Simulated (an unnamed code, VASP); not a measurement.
One calculation of Mg2Ga2O3, two programs

```
CELL_PARAMETERS angstrom
3.20792 0.00000 0.00000
-1.60396 2.77814 0.00000
0.00000 0.00000 9.78037
ATOMIC_POSITIONS crystal
Mg 0.66667 0.33333 0.87588
Mg 0.33333 0.66667 0.12412
Ga 0.33333 0.66667 0.58421
Ga 0.66667 0.33333 0.41579
O 0.33333 0.66667 0.76862
O 0.66667 0.33333 0.23138
O 0.00000 0.00000 0.00000
```

Change from the starting cell: species swapped into the Mg2H2O3 type (P-3m1, No. 164).

Alike in both runs: functional PBE; k mesh 4 × 4 × 2; occupations gaussian, width 0.15 eV; no spin polarisation.

The unnamed code relaxed the structure, and its values are those at the end. VASP's run is a single point on that final structure, the one shown.

|  | VASP | unnamed code |
| --- | --- | --- |
| version | VASP 6.6.1 | unnamed code |
| potentials or method | VASP PAW PBE potentials, release 64 (Mg, Ga_d, O) | scalar-relativistic, plane waves, PAW |
| plane-wave cutoff (eV) | 520 | 420 |
| valence electrons in the cell | 48 | 64 |

The unnamed code gave:

```
gap on the k mesh at the Fermi level (eV) : none
pressure (GPa)                            : 0.0
rms of the force components (eV/Å)        : 0.002
```

**Question.** Which values does VASP return?

**Answer.** gap on the k mesh at the Fermi level (eV): none; pressure (GPa): -0.3; rms of the force components (eV/Å): 0.019.

A gap of «none» marks a metal or a gap that the smearing closes. With one functional, cell and mesh, what is left measures potentials, basis and numerics. VASP's potentials hold 48 valence electrons a cell and the unnamed code's 64, so a difference there can come from the potentials and not from the codes.

The k mesh is coarse, so the values compare programs but aren't converged.

Run times:

|  | unnamed code | VASP |
| --- | --- | --- |
| wall time | 13 s | not given |
| run on | 1 thread | 1 core |
| processor | Intel Xeon 6975P-C (Granite Rapids) | AMD EPYC 9R45 (Zen 5) |
| launch command | `dft run input.yaml --threads 1 --pin off --max-ram 2560MiB --backend cpu --events-out ev --progress --plain --runs-dir out` | `mpirun -np 1 vasp_std > vasp.out` |

Each run was timed once on a host shared with other jobs, which can slow it. The unnamed code's time covers its whole relaxation, of 11 steps. The unnamed code was a development build. These times show the scale of the cost.
